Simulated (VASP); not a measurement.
The system is TiTe2.

```xyz
3
Lattice="3.7770 0.0000 0.0000 -1.8885 3.2710 0.0000 0.0000 0.0000 6.4980" Properties=species:S:1:pos:R:3 pbc="T T T"
Ti    0.0000    0.0000    0.0000
Te    1.8885    1.0903    1.7077
Te    0.0000    2.1807    4.7903
```

- Program: VASP 6.6.1
- Task: relaxation of cell and atoms
- Functional: PBEsol
- Potentials or basis: VASP PAW PBE potentials, release 64 (Ti_sv, Te)
- Cutoff: 600 eV
- k mesh: 15 × 15 × 8
- Occupations: gaussian, width 0.1 eV
- Spin: no spin polarisation

At the start: pressure -2.2 GPa; volume 26.76 Å³/atom.

Task: How do energy, volume and symmetry change on relaxing?

Result: Over 17 steps the energy falls by 9.6 meV/atom and the volume is 25.39 Å³/atom (-5.1 %); space group P-3m1 (No. 164, to 0.1 Å) before and after.

The path:
| step | energy change (eV) | largest force (eV/Å) | pressure (GPa) | volume (Å³) |
| --- | --- | --- | --- | --- |
| 1 | 0.0000 | 0.0947 | -2.23 | 80.28 |
| 2 | -0.0130 | 0.4013 | 1.55 | 76.03 |
| 3 | -0.0205 | 0.2082 | 0.04 | 77.59 |
| 4 | -0.0256 | 0.1304 | 0.01 | 77.21 |
| 5 | -0.0277 | 0.0373 | -0.02 | 76.77 |
| 6 | -0.0277 | 0.0408 | -0.02 | 76.78 |
| 7 | -0.0280 | 0.0307 | -0.06 | 76.72 |
| 8 | -0.0287 | 0.0002 | -0.14 | 76.52 |
| 9 | -0.0280 | 0.0647 | -0.28 | 76.12 |
| 10 | -0.0288 | 0.0143 | -0.17 | 76.43 |
| 11 | -0.0288 | 0.0234 | 0.15 | 76.01 |
| 12 | -0.0289 | 0.0055 | 0.00 | 76.21 |
| 13 | -0.0289 | 0.0050 | 0.00 | 76.22 |
| 14 | -0.0289 | 0.0046 | -0.09 | 76.32 |
| 15 | -0.0289 | 0.0047 | -0.01 | 76.22 |
| 16 | -0.0289 | 0.0028 | -0.01 | 76.21 |
| 17 | -0.0289 | 0.0001 | 0.00 | 76.18 |

Final structure:
```
Ti Te
1.0
     3.69600    0.00000    0.00000
    -1.84800    3.20083    0.00000
     0.00000    0.00000    6.43969
Ti Te
1 2
Direct
  0.00000 0.00000 0.00000
  0.66667 0.33333 0.26774
  0.33333 0.66667 0.73226
```

Caveat: the PAW data sets were made with another functional, which shifts forces and pressure a little; this functional lacks dispersion, which binds layers or chains, so the pressure and a relaxed spacing across them are unreliable.

The PBEsol cell relaxation behind this (3 atoms in its input) took 49 min on one MPI rank of AMD EPYC 7R13 (Zen 3). Launch command: `mpirun -np 1 vasp_std > vasp.out`. The host was shared with other jobs, which can slow a run.
